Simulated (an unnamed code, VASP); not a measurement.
# N: VASP beside the unnamed code

File INCAR:

```
SYSTEM = N
ALGO     = Normal         ! electronic algorithm
EDIFF    = 1E-6           ! SCF threshold, eV
ENCUT    = 520            ! plane-wave cutoff, eV
GGA      = PS             ! functional
ISIF     = 2              ! what is computed and relaxed
ISMEAR   = 0              ! smearing method
LASPH    = .TRUE.         ! aspherical terms in the spheres
LCHARG   = .FALSE.        ! write CHGCAR
LREAL    = .FALSE.        ! projectors in reciprocal space
LWAVE    = .FALSE.        ! write WAVECAR
NBANDS   = 30             ! bands
NELM     = 60             ! most SCF steps
PREC     = Accurate       ! precision mode
SIGMA    = 0.05           ! smearing width, eV
```

The input KPOINTS:

```
k-points
0
G
  6 6 2
  0 0 0
```

The input POSCAR:

```
N
1.0
   -4.6258169325      0.0000000000      0.0000000000
   -2.3129084662     -4.0060749768      0.0000000000
   -0.9637118609      1.6691979070     17.2224973438
N
8
Direct
    0.0231858874      0.6434807792      0.7443538701
    0.1928101617      0.4738565049      0.3372556119
    0.0497958192      0.6168708474      0.6804900338
    0.2194200935      0.4472465732      0.2733917756
    0.6109556322      0.7223777011      0.1337064827
    0.4413313579      0.8920019754      0.5408047410
    0.6375655640      0.6957677693      0.0698426464
    0.4679412897      0.8653920436      0.4769409047
```

Input for the unnamed code:

```yaml
crystal:
  lattice:
    - [-4.6258169325, 0.0, 0.0]
    - [-2.3129084662, -4.0060749768, 0.0]
    - [-0.9637118609, 1.669197907, 17.2224973438]
  atoms:
    - { symbol: "N", position: [0.0231858874, 0.6434807792, 0.7443538701] }
    - { symbol: "N", position: [0.1928101617, 0.4738565049, 0.3372556119] }
    - { symbol: "N", position: [0.0497958192, 0.6168708474, 0.6804900338] }
    - { symbol: "N", position: [0.2194200935, 0.4472465732, 0.2733917756] }
    - { symbol: "N", position: [0.6109556322, 0.7223777011, 0.1337064827] }
    - { symbol: "N", position: [0.4413313579, 0.8920019754, 0.540804741] }
    - { symbol: "N", position: [0.637565564, 0.6957677693, 0.0698426464] }
    - { symbol: "N", position: [0.4679412897, 0.8653920436, 0.4769409047] }
basis:
  ecutwfc: 520.0
kpoints:
  mp_grid: { grid: [6, 6, 2] }
hamiltonian:
  xc: pbesol
scf:
  occupations: { method: gaussian, width: 0.05 }
output:
  forces: true
  stress: true
  eigenvalues: true
```

Alike in both runs: task single point; functional PBEsol; k mesh 6 × 6 × 2; occupations gaussian, width 0.05 eV; no spin polarisation.

```csv
,VASP,unnamed code
version,VASP 6.6.1,unnamed code
potentials or method,"VASP PAW PBE potentials, release 64 (N)","scalar-relativistic, plane waves, PAW"
plane-wave cutoff (eV),520,520
valence electrons in the cell,40,40
```

The unnamed code gave:

| Item | Value |
| --- | --- |
| gap on the k mesh at the Fermi level (eV) | 7.51 |
| least direct gap on the mesh (eV) | 7.71 |
| pressure (GPa) | 0.0 |
| traceless stress, the component that is largest in VASP (GPa) | 0.00 |
| rms of the force components (eV/Å) | 0.005 |

**Question.** What did VASP give for the same quantities?

**Answer.** gap on the k mesh at the Fermi level (eV): 7.46; least direct gap on the mesh (eV): 7.67; pressure (GPa): 1.3; traceless stress, the component that is largest in VASP (GPa): 2.72; rms of the force components (eV/Å): 1.090.

VASP's potentials were made for PBE, not for PBEsol. Atom by atom the forces differ by 1.086 eV/Å (rms over components). The functional is the same, so the differences come from potentials, cutoffs and numerics.

Noted on VASP's run: the standard files for N, O and F lose accuracy on very short bonds.

Run times:

|  | VASP | unnamed code |
| --- | --- | --- |
| wall time | not given | 10 s |
| run on | 1 core | 2 threads |
| processor | Intel Xeon 8259CL | Intel Xeon Platinum 8375C (Ice Lake) |
| launch command | `mpirun -np 1 vasp_std > vasp.out` | `dft run input.yaml --threads 2 --pin off --max-ram 4096MiB --backend cpu --events-out ev --progress --plain --runs-dir out` |

Each run was timed once on a host shared with other jobs, which can slow it. A time includes anything else that the run computed. The unnamed code was a development build.
